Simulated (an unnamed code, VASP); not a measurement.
**SbTe2O: VASP beside the unnamed code**

```
Sb Te O
1.0
     3.22781    0.00000    0.00000
     0.00000    3.22781    0.00000
     0.00000    0.00000    8.51182
Sb Te O
1 2 1
Direct
  0.00000 0.00000 0.50000
  0.50000 0.50000 0.17042
  0.50000 0.50000 0.82958
  0.00000 0.00000 0.00000
```

Change from the starting cell: species swapped into the FeNiPt2 type (P4/mmm, No. 123).

Alike in both runs: functional PBE; k mesh 14 × 14 × 6; occupations gaussian, width 0.1 eV; no spin polarisation.

The unnamed code relaxed the structure, and its values are those at the end. VASP's run is a single point on that final structure, the one shown.

```csv
,VASP,unnamed code
version,VASP 6.6.1,unnamed code
potentials or method,"VASP PAW PBE potentials, release 64 (Sb, Te, O)","scalar-relativistic, plane waves, PAW"
plane-wave cutoff (eV),520,420
valence electrons in the cell,23,53
```

```tsv
	VASP	unnamed code	unnamed code less VASP
gap on the k mesh at the Fermi level (eV)	none	none	-
pressure (GPa)	-0.2	0.0	+0.21
rms of the force components (eV/Å)	0.004	0.001	-0.0031
```

A gap of «none» marks a metal or a gap that the smearing closes. VASP's potentials hold 23 valence electrons a cell and the unnamed code's 53, so a difference there can come from the potentials and not from the codes.

Spin-orbit coupling is off throughout.

Time and hardware:

- unnamed code: 52 s of wall time on 1 thread of an AMD EPYC 9R45 (Zen 5), started by `dft run input.yaml --threads 1 --pin off --max-ram 2560MiB --backend cpu --events-out ev --progress --plain --runs-dir out`.

Each run was timed once on a shared host, so it is rough. The unnamed code's time covers its whole relaxation, of 6 steps. The unnamed code was a development build.
